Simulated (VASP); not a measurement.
Input of a VASP 6.6.1 run:

Contents of INCAR:

```
PREC = Accurate
ENCUT = 520
EDIFF = 1E-8
ISMEAR = -1
SIGMA = 0.08
LREAL = False
LASPH = True
NELM = 150
ALGO = Normal
ISIF = 2
LWAVE = False
LCHARG = False
ISPIN = 2
MAGMOM = 2 0
LORBIT = 11
LMAXMIX = 4
GGA = PE
LEFG = True
NBANDS = 18
```

Contents of KPOINTS:

```
regular mesh
0
Gamma
  13 13 13
```

File POSCAR:

```
CoO
1.0
    0.0000000000      2.1517249684      2.1517249684
    2.1517249684      0.0000000000      2.1517249684
    2.1517249684      2.1517249684      0.0000000000
Co O
1 1
Direct
    0.0000000000      0.0000000000      0.0000000000
    0.5000000000      0.5000000000      0.5000000000
```

Potentials or basis: VASP PAW PBE potentials, release 64 (Co, O).

Command:

```bash
$ cat potpaw_PBE.64/Co/POTCAR potpaw_PBE.64/O/POTCAR > POTCAR
$ mpirun -np 1 vasp_std > vasp.out
```

Problem. What does it give for the pressure?

Solution. -6.7 GPa.

Problem. Predict the site moments.

Solution. Co +2.57; O +0.30 μB.

Problem. Predict the net moment.

Solution. 2.92 μB per cell.

Caveat: without QUAD_EFG the Cq values of the log hold for a quadrupole moment of 1 mb, not for the nuclei; a cell with one magnetic atom can't hold antiferromagnetic order, which such compounds often take.

Cost: the VASP run behind this (2 atoms in its input) took 44 s on one MPI rank of Intel Xeon 6975P-C (Granite Rapids). The host was shared with other jobs.
